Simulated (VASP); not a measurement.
# LiMg6Mo (P1) in VASP: notebook

The runs below take LiMg6Mo through single point, with BLYP.

Everything below comes from runs of VASP 6.6.1. Logs are shortened: lines on timing, memory, paths and dates and some standing lists are left out, and cuts for length are marked.

## (1) The cell of the first run

The typed cell holds 8 atoms: a = 4.150 Å, b = 6.014 Å, c = 6.085 Å, α = 87.01°, β = 89.64°, γ = 90.20°.

## (2) Single point, BLYP

INCAR

```
PREC = Accurate
ENCUT = 520
EDIFF = 1E-6
ISMEAR = 1
SIGMA = 0.1
LREAL = False
LASPH = True
NELM = 80
ALGO = Fast
ISIF = 2
LWAVE = False
LCHARG = False
GGA = B5
ALDAX = 1.0
AGGAX = 1.0
AGGAC = 1.0
ALDAC = 0.0
NBANDS = 24
```

KPOINTS

```
Automatic mesh
0
Gamma
  6 5 5
```

POSCAR

```
LiMg6Mo
1.0
    4.1502790787     -0.0151042382      0.0041975265
   -0.0105854075      4.1388443700      4.3627013467
    0.0190362969     -4.1898288882      4.4123614645
Mo Mg Li
1 6 1
Direct
    0.0000000000      0.1226350000      0.1226350000
    0.5000000000      0.3540820000      0.3540820000
    0.5000000000      0.8929720000      0.8929720000
    0.5000000000      0.3674410000      0.8804880000
    0.5000000000      0.8804880000      0.3674410000
    0.0000000000      0.1282850000      0.6225930000
    0.0000000000      0.6225930000      0.1282850000
    0.0000000000      0.6315080000      0.6315080000
```

Potentials or basis: VASP PAW PBE potentials, release 64 (Mo_sv, Mg, Li_sv).

Launch:

```bash
> cat potpaw_PBE.64/Mo_sv/POTCAR potpaw_PBE.64/Mg/POTCAR potpaw_PBE.64/Li_sv/POTCAR > POTCAR
> mpirun -np 1 vasp_std > vasp.out
```

OUTCAR:

```text
PREC = Accurate
   ENCUT = 520
   EDIFF = 1E-6
   ISMEAR = 1
   LREAL = False
   LASPH = True
   NELM = 80
   ISIF = 2
   GGA = B5

 ion  position               nearest neighbor table
   1  0.000  0.123  0.123-   3 2.89   4 2.89   5 2.89   3 2.90   2 2.90   2 2.91   4 2.91   5 2.91
                             7 3.01   7 3.01   6 3.04   6 3.04
   2  0.500  0.354  0.354-   5 2.84   4 2.88   1 2.90   1 2.91   7 2.92   6 2.92   7 2.94   6 2.94
                             5 3.17   4 3.21
   3  0.500  0.893  0.893-   4 2.85   5 2.88   1 2.89   1 2.90   7 2.95   6 2.95   7 2.97   6 2.97
                             8 3.09   8 3.10   4 3.17   5 3.20
   4  0.500  0.367  0.880-   3 2.85   2 2.88   1 2.89   1 2.91   8 2.97   8 2.99   6 3.01   6 3.02
                             7 3.03   7 3.03   3 3.17   2 3.21
   5  0.500  0.880  0.367-   2 2.84   3 2.88   1 2.89   1 2.91   8 2.97   8 2.99   7 3.01   7 3.01
                             6 3.03   6 3.03   2 3.17   3 3.20
   6  0.000  0.128  0.623-   2 2.92   2 2.94   3 2.95   3 2.97   8 2.99   4 3.01   4 3.02   5 3.03
                             8 3.03   5 3.03   1 3.04   1 3.04
   7  0.000  0.623  0.128-   2 2.92   2 2.94   3 2.95   3 2.97   1 3.01   5 3.01   1 3.01   5 3.01
                             8 3.02   4 3.03   4 3.03   8 3.07
   8  0.000  0.632  0.632-   4 2.97   5 2.97   6 2.99   4 2.99   5 2.99   7 3.02   6 3.03   7 3.07
                             3 3.09   3 3.10

  LATTYP: Found a triclinic cell.
 ALAT       =     7.3435279076
 B/A-ratio  =     0.5651655087
 C/A-ratio  =     0.8188970834
 COS(alpha) =     0.0035312517
 COS(beta)  =     0.0452140660
 COS(gamma) =     0.5598891911

  Lattice vectors:

 A1 = (   4.1312427818,   4.1747246500,  -4.4081639380)
 A2 = (   4.1502790787,  -0.0151042382,   0.0041975265)
 A3 = (   0.0105854075,  -4.1388443700,  -4.3627013467)

Analysis of symmetry for initial positions (statically):
=====================================================================
 Subroutine PRICEL returns:
 Original cell was already a primitive cell.

 Routine SETGRP: Setting up the symmetry group for a
 triclinic supercell.

 Subroutine GETGRP returns: Found  1 space group operations
 (whereof  1 operations were pure point group operations)
 out of a pool of  2 trial point group operations.

The static configuration has the point symmetry C_1 .

Analysis of symmetry for dynamics (positions and initial velocities):
=====================================================================
 Subroutine PRICEL returns:
 Original cell was already a primitive cell.

 Routine SETGRP: Setting up the symmetry group for a
 triclinic supercell.

 Subroutine GETGRP returns: Found  1 space group operations
 (whereof  1 operations were pure point group operations)
 out of a pool of  2 trial point group operations.

The dynamic configuration has the point symmetry C_1 .

 Subroutine INISYM returns: Found  1 space group operations
 (whereof  1 operations are pure point group operations),
 and found     1 'primitive' translations

----------------------------------------------------------------------------------------

                                     Primitive cell

  volume of cell :     151.6534

  direct lattice vectors                    reciprocal lattice vectors
     4.150279079 -0.015104238  0.004197526     0.240950996  0.000855611 -0.000227078
    -0.010585407  4.138844370  4.362701347     0.000323490  0.120751962  0.114660575
     0.019036297 -4.189828888  4.412361464    -0.000549069 -0.119393741  0.113266130

  length of vectors
     4.150308686  6.013593585  6.084731891     0.240952622  0.166517832  0.164573336

  position of ions in fractional coordinates (direct lattice)
     1.000000000  0.122635000  0.122635000
     0.500000000  0.354082000  0.354082000
     0.500000000  0.892972000  0.892972000
     0.500000000  0.367441000  0.880488000
     0.500000000  0.880488000  0.367441000
     1.000000000  0.128285000  0.622593000
     1.000000000  0.622593000  0.128285000
     1.000000000  0.631508000  0.631508000

  ion indices of the primitive-cell ions
   primitive index   ion index
                 1           1
                 2           2
                 3           3
                 4           4
                 5           5
                 6           6
                 7           7
                 8           8

----------------------------------------------------------------------------------------

 KPOINTS: Automatic mesh

Automatic generation of k-mesh.
 Grid dimensions read from file:
 generate k-points for:    6    5    5

 Generating k-lattice:

  Cartesian coordinates                     Fractional coordinates (reciprocal lattice)
     0.040158499  0.000142602 -0.000037846     0.166666667 -0.000000000 -0.000000000
     0.000064698  0.024150392  0.022932115    -0.000000000  0.200000000  0.000000000
    -0.000109814 -0.023878748  0.022653226     0.000000000  0.000000000  0.200000000

  Length of vectors
     0.040158770  0.033303566  0.032914667

  Shift w.r.t. Gamma in fractional coordinates (k-lattice)
     0.000000000  0.000000000  0.000000000

 Subroutine IBZKPT returns following result:
 ===========================================

 Found     76 irreducible k-points:

 Following reciprocal coordinates:
            Coordinates               Weight
  0.000000  0.000000  0.000000      1.000000
  0.166667  0.000000 -0.000000      2.000000
  0.333333  0.000000  0.000000      2.000000
  0.500000 -0.000000 -0.000000      1.000000
 -0.000000  0.200000 -0.000000      2.000000
  0.166667  0.200000 -0.000000      2.000000
[... 16 lines left out ...]
  0.000000  0.200000  0.200000      2.000000
  0.166667  0.200000  0.200000      2.000000
 [... further k-points ...]
   k-points           NKPTS =     76   k-points in BZ     NKDIM =     76   number of bands    NBANDS=     24
   number of dos      NEDOS =    301   number of ions     NIONS =      8
   total plane-waves  NPLWV =  73728
   dimension x,y,z NGX =    32 NGY =   48 NGZ =   48
   dimension x,y,z NGXF=    64 NGYF=   96 NGZF=   96
   ions per type =               1   6   1
   NGX,Y,Z   is equivalent  to a cutoff of  12.82, 13.27, 13.11 a.u.
   NGXF,Y,Z  is equivalent  to a cutoff of  25.64, 26.54, 26.23 a.u.
 SYSTEM =  unknown system
   PREC   = accura    normal or accurate (medium, high low for compatibility)
   ISTART =      0    job   : 0-new  1-cont  2-samecut
   ICHARG =      2    charge: 1-file 2-atom 10-const
   ISPIN  =      1    spin polarized calculation?
   LNONCOLLINEAR =      F non collinear calculations
   LSORBIT =      F    spin-orbit coupling
   LASPH  =      T    aspherical Exc in radial PAW
   ENCUT  =  520.0 eV  38.22 Ry    6.18 a.u.   7.72 11.18 11.31*2*pi/ulx,y,z
   NELM   =     80;   NELMIN=  2; NELMDL= -5     # of ELM steps
   EDIFF  = 0.1E-05   stopping-criterion for ELM
   LREAL  =      F    real-space projection
   EDIFFG = 0.1E-04   stopping-criterion for IOM
   NSW    =      0    number of steps for IOM
   IBRION =     -1    ionic relax: 0-MD 1-quasi-New 2-CG
   NFREE  =      0    steps in history (QN), initial steepest desc. (CG)
   ISIF   =      2    stress and relaxation
   ISYM   =      2    0-nonsym 1-usesym 2-fastsym
   POTIM  = 0.5000    time-step for ionic-motion
   TEBEG  =    0.0;   TEEND  =   0.0 temperature during run
   PSTRESS=    0.0 pullay stress
   NELECT =      29.0000    total number of electrons
   NUPDOWN=      -1.0000    fix difference up-down
   EMIN   =  10.00;   EMAX   =-10.00  energy-range for DOS
   EFERMI =   0.00;   METHOD = LEGACY
   ISMEAR =     1;   SIGMA  =   0.10  broadening in eV -4-tet -1-fermi 0-gaus
   EFERMI_NEDOS =   21; number of points for ismear=-14 and -15
   IALGO  =     68    algorithm
   IMIX   =      4    mixing-type and parameters
     AMIX     =   0.40;   BMIX     =  1.00
     AMIX_MAG =   1.60;   BMIX_MAG =  1.00
  volume/ion in A,a.u.               =      18.96       127.93
  Fermi-wavevector in a.u.,A,eV,Ry     =   0.943170  1.782333 12.103335  0.889570
  Thomas-Fermi vector in A             =   2.070851
   LORBIT       =      0    0 simple, 1 ext, 2 COOP (PROOUT), +10 PAW based schemes
   GGA     = B5    functional components
   LHFCALC =     F    Hartree Fock is set to
   AEXX    =    0.0000 exact exchange contribution
   IVDW    =     0    specifies the selected vdW correction
   LEPSILON=     F    determine dielectric tensor
   LRPA    =     F    only Hartree local field effects (RPA)
 non-spin polarized calculation
 RMM-DIIS sequential band-by-band and
 Methfessel and Paxton  Order N= 1 SIGMA  =   0.10
  energy-cutoff  :      520.00
  volume of cell :      151.65
 maximum number of plane-waves:      4100
   NGX = 15   NGY = 23   NGZ = 23

 number of electron      28.9999994 magnetization

 Free energy of the ion-electron system (eV)
  ---------------------------------------------------
  ext. energy  EPLUGINS =         0.00000000
  ---------------------------------------------------
  free energy    TOTEN  =       -14.66736626 eV

  energy without entropy =      -14.66713954  energy(sigma->0) =      -14.66729069

 E-fermi :   4.2458     XC(G=0):  -8.8004

 val. band max:        4.2414677774   @ k =   0.5000  -0.4000   0.4000
 cond. band min:       4.2762389141   @ k =  -0.1667  -0.0000   0.2000
 fundamental gap:      0.0347711368
 Fermi energy:         4.2457949842

 k-point     1 :       0.0000    0.0000    0.0000
  band No.  band energies     occupation
      1     -55.7147      2.00000
      2     -43.1137      2.00000
      3     -29.9784      2.00000
      4     -29.9287      2.00000
      5     -29.9153      2.00000
      6      -2.6514      2.00000
[... 16 lines left out ...]
     23       9.3641      0.00000
     24       9.9243      0.00000

 k-point     2 :       0.1667    0.0000   -0.0000
  band No.  band energies     occupation
      1     -55.7146      2.00000
      2     -43.1137      2.00000
      3     -29.9815      2.00000
      4     -29.9284      2.00000
      5     -29.9151      2.00000
      6      -2.4028      2.00000
[... 16 lines left out ...]
     23       8.3308      0.00000
     24       8.5667      0.00000

 k-point     3 :       0.3333    0.0000    0.0000
  band No.  band energies     occupation
      1     -55.7145      2.00000
      2     -43.1137      2.00000
      3     -29.9878      2.00000
      4     -29.9278      2.00000
      5     -29.9145      2.00000
      6      -1.6767      2.00000
[... 16 lines left out ...]
     23       7.1882      0.00000
     24       8.8146      0.00000

 k-point     4 :       0.5000   -0.0000   -0.0000
  band No.  band energies     occupation
      1     -55.7144      2.00000
      2     -43.1136      2.00000
      3     -29.9909      2.00000
      4     -29.9276      2.00000
      5     -29.9143      2.00000
      6      -0.7229      2.00000
[... 16 lines left out ...]
     23       7.2930      0.00000
     24       8.4210      0.00000

 k-point     5 :      -0.0000    0.2000   -0.0000
  band No.  band energies     occupation
      1     -55.7147      2.00000
      2     -43.1137      2.00000
      3     -29.9784      2.00000
      4     -29.9287      2.00000
      5     -29.9154      2.00000
      6      -2.4878      2.00000
[... 451 lines left out ...]
 k-point    22 :      -0.1667   -0.0000    0.2000
  band No.  band energies     occupation
      1     -55.7146      2.00000
      2     -43.1137      2.00000
      3     -29.9815      2.00000
      4     -29.9284      2.00000
      5     -29.9151      2.00000
      6      -2.2417      2.00000
[... 16 lines left out ...]
     23       8.9753      0.00000
     24       9.2582      0.00000

 k-point    23 :       0.0000    0.2000    0.2000
  band No.  band energies     occupation
      1     -55.7147      2.00000
      2     -43.1137      2.00000
      3     -29.9784      2.00000
      4     -29.9287      2.00000
      5     -29.9154      2.00000
      6      -2.3441      2.00000
[... 16 lines left out ...]
     23       8.9800      0.00000
     24       9.0283      0.00000

 k-point    24 :       0.1667    0.2000    0.2000
  band No.  band energies     occupation
      1     -55.7146      2.00000
      2     -43.1137      2.00000
      3     -29.9815      2.00000
      4     -29.9285      2.00000
      5     -29.9151      2.00000
      6      -2.0989      2.00000
[... 16 lines left out ...]
     23       8.9558      0.00000
     24       9.3028      0.00000

 [... further k-points ...]

------------------------ aborting loop because EDIFF is reached ----------------------------------------

  FORCE on cell =-STRESS in cart. coord.  units (eV):
  Direction    XX          YY          ZZ          XY          YZ          ZX
  --------------------------------------------------------------------------------------
  -------------------------------------------------------------------------------------
  Total        5.6853856      3.7676455      2.7887215      0.4038206      0.5427077     -0.0957506
  in kB       60.0645489     39.8041474     29.4620821      4.2662543      5.7335587     -1.0115795
  external PRESSURE =      43.1102595 kB  Pullay stress =       0.0000000 kB

 VOLUME and BASIS-vectors are now :
 -----------------------------------------------------------------------------
  energy-cutoff  :      520.00
  volume of cell :      151.65
      direct lattice vectors                 reciprocal lattice vectors
     4.150279079 -0.015104238  0.004197526     0.240950996  0.000855611 -0.000227078
    -0.010585407  4.138844370  4.362701347     0.000323490  0.120751962  0.114660575
     0.019036297 -4.189828888  4.412361464    -0.000549069 -0.119393741  0.113266130

 POSITION                                       TOTAL-FORCE (eV/Angst)
 -----------------------------------------------------------------------------------
      0.00104     -0.00625      1.07613        -0.000379      0.000435      0.034994
      2.07813     -0.02560      3.10919        -0.002598      0.018130      0.118309
      2.08269     -0.05308      7.83798         0.002545     -0.018255     -0.104653
      2.08801     -2.17587      5.49017         0.005141      0.139614      0.033336
      2.07281      2.09714      5.46469        -0.005693     -0.141102     -0.004850
      0.01049     -2.07761      3.30677        -0.001768     -0.037825     -0.009273
     -0.00415      2.03932      3.28223         0.002053      0.041129     -0.012640
      0.00534     -0.03220      5.54152         0.000699     -0.002127     -0.055223
 -----------------------------------------------------------------------------------
    total drift:                                0.000058      0.000081      0.000431

  FREE ENERGIE OF THE ION-ELECTRON SYSTEM (eV)
  ---------------------------------------------------
  free  energy   TOTEN  =       -14.6673662580 eV

  energy  without entropy=      -14.6671395422  energy(sigma->0) =      -14.66729069
```

Wall time 3.5 min (1 thread of Intel Xeon 6975P-C (Granite Rapids), shared host); peak memory 0.43 GiB.

Results:

```
Free energy            : -14.6674 eV
Largest force          : 0.144 eV/Å
Band gap on the k mesh : zero (an odd number of electrons rules out a gap without spin polarisation)
```

Forces in eV/Å, atoms in the order of the input:
```
Mo   0.000  0.000  0.035
Mg  -0.003  0.018  0.118
Mg   0.003 -0.018 -0.105
Mg   0.005  0.140  0.033
Mg  -0.006 -0.141 -0.005
Mg  -0.002 -0.038 -0.009
Mg   0.002  0.041 -0.013
Li   0.001 -0.002 -0.055
```

Caveat: the cutoff is under 1.25 times the usual one of these potentials, so pressure, stress and relaxed cells hold a basis-set (Pulay) error; the PAW data sets were made with another functional, which shifts forces and pressure a little.

## (3) Single point, BLYP

This run uses another cell than the first one, of 19.36 Å³/atom.

INCAR

```
SYSTEM = LiMg6Mo
PREC = Accurate
ENCUT = 520
EDIFF = 1E-6
ISMEAR = 1
SIGMA = 0.1
LREAL = .False.
LASPH = .True.
NELM = 60
ALGO = Fast
ISIF = 2
LWAVE = .False.
LCHARG = .False.
GGA = B5
ALDAX = 1.0
AGGAX = 1.0
AGGAC = 1.0
ALDAC = 0.0
NBANDS = 24
```

KPOINTS

```
Automatic mesh
0
Gamma
  6 5 5
  0 0 0
```

Changes to POSCAR since step 2:

```diff
@@ -2,5 +2,5 @@
 1.0
-    4.1502790787     -0.0151042382      0.0041975265
-   -0.0105854075      4.1388443700      4.3627013467
-    0.0190362969     -4.1898288882      4.4123614645
+    4.1795073591     -0.0152106096      0.0042270875
+   -0.0106599551      4.1679921217      4.3934256079
+    0.0191703597     -4.2193356976      4.4434354564
 Mo Mg Li
```

Potentials or basis: VASP PAW PBE potentials, release 64 (Mo_sv, Mg, Li_sv).

Launch:

```bash
> cat potpaw_PBE.64/Mo_sv/POTCAR potpaw_PBE.64/Mg/POTCAR potpaw_PBE.64/Li_sv/POTCAR > POTCAR
> mpirun -np 1 vasp_std > vasp.out
```

Wall time 3.5 min (1 thread of Intel Xeon 6975P-C (Granite Rapids), shared host); peak memory 0.44 GiB.

The run converged. Its results:

- Free energy: -14.7416 eV
- Largest force: 0.082 eV/Å
- Band gap on the k mesh: zero (an odd number of electrons rules out a gap without spin polarisation)

Forces in eV/Å, atoms in the order of the input:
```
Mo   0.000  0.000  0.035
Mg  -0.002  0.018  0.057
Mg   0.002 -0.018 -0.043
Mg   0.004  0.075  0.032
Mg  -0.004 -0.076 -0.006
Mg  -0.002 -0.037 -0.009
Mg   0.002  0.041 -0.013
Li   0.001 -0.002 -0.052
```

Levels at points of the mesh, in eV from the Fermi level:
| k point | band 12 | band 13 | band 14 | band 15 | band 16 | band 17 |
| --- | --- | --- | --- | --- | --- | --- |
| (0.00, 0.00, 0.00) | -0.54 | -0.41 | -0.38 | 0.13 | 0.73 | 0.83 |
| (0.50, 0.00, 0.00) | -0.92 | -0.87 | -0.81 | -0.59 | 0.71 | 0.75 |

Caveat: the cutoff is under 1.25 times the usual one of these potentials, so pressure, stress and relaxed cells hold a basis-set (Pulay) error; the PAW data sets were made with another functional, which shifts forces and pressure a little.

## (4) Single point, BLYP

This run uses another cell than the first one, of 19.76 Å³/atom.

INCAR

```
SYSTEM = LiMg6Mo
PREC = Accurate ; ENCUT = 520
EDIFF = 1E-6 ; ISMEAR = 1
SIGMA = 0.1 ; LREAL = .FALSE.
LASPH = .TRUE. ; NELM = 100
ALGO = Fast ; ISIF = 2
LWAVE = .FALSE. ; LCHARG = .FALSE.
GGA = B5 ; ALDAX = 1.0
AGGAX = 1.0 ; AGGAC = 1.0
ALDAC = 0.0 ; NBANDS = 24
```

KPOINTS

```
Automatic mesh
0
G
  6 5 5
  0 0 0
```

Changes to POSCAR since step 3:

```diff
@@ -2,5 +2,5 @@
 1.0
-    4.1795073591     -0.0152106096      0.0042270875
-   -0.0106599551      4.1679921217      4.3934256079
-    0.0191703597     -4.2193356976      4.4434354564
+    4.2083324587     -0.0153155137      0.0042562407
+   -0.0107334743      4.1967378033      4.4237260524
+    0.0193025733     -4.2484354840      4.4740808072
 Mo Mg Li
```

Launch:

```bash
> cat potpaw_PBE.64/Mo_sv/POTCAR potpaw_PBE.64/Mg/POTCAR potpaw_PBE.64/Li_sv/POTCAR > POTCAR
> mpirun -np 1 vasp_std > vasp.out
```

It took 3.5 min on 1 thread of Intel Xeon 6975P-C (Granite Rapids), shared host; peak memory 0.44 GiB.

The run converged. Its results:

| Property | Result |
| --- | --- |
| Free energy | -14.7912 eV |
| Largest force | 0.049 eV/Å |
| Band gap on the k mesh | zero (an odd number of electrons rules out a gap without spin polarisation) |

Forces in eV/Å, atoms in the order of the input:
```
Mo   0.000  0.000  0.034
Mg  -0.002  0.017  0.000
Mg   0.002 -0.017  0.012
Mg   0.003  0.015  0.030
Mg  -0.003 -0.017 -0.006
Mg  -0.002 -0.037 -0.009
Mg   0.002  0.040 -0.013
Li   0.001 -0.002 -0.049
```

Levels at points of the mesh, in eV from the Fermi level:
```csv
k point,band 12,band 13,band 14,band 15,band 16,band 17
"(0.00, 0.00, 0.00)",-0.53,-0.39,-0.37,0.12,0.72,0.81
"(0.50, 0.00, 0.00)",-0.90,-0.86,-0.80,-0.57,0.69,0.72
```

Caveat: the cutoff is under 1.25 times the usual one of these potentials, so pressure, stress and relaxed cells hold a basis-set (Pulay) error; the PAW data sets were made with another functional, which shifts forces and pressure a little.

## (5) Summary

```tsv
cell	gap on the mesh (eV)	largest force (eV/Å)
a = 4.150, b = 6.014, c = 6.085 Å, angles 87.0, 89.6, 90.2°, 8 atoms	none	0.14
a = 4.180, b = 6.056, c = 6.128 Å, angles 87.0, 89.6, 90.2°, 8 atoms	none	0.08
a = 4.208, b = 6.098, c = 6.170 Å, angles 87.0, 89.6, 90.2°, 8 atoms	none	0.05
```

Alike in all rows: task single point; level BLYP; potentials or basis VASP PAW PBE potentials, release 64 (Mo_sv, Mg, Li_sv); no spin polarisation; k mesh 6 × 5 × 5; cutoff (eV) 520; smearing methfessel-paxton 0.1 eV.

Caveats: the cutoff is under 1.25 times the usual one of these potentials, so pressure, stress and relaxed cells hold a basis-set (Pulay) error; the PAW data sets were made with another functional, which shifts forces and pressure a little.

Absolute energies hang on the potentials; compare differences alone.

The gap in the log of VASP goes by the Fermi energy; the results here count the filled bands.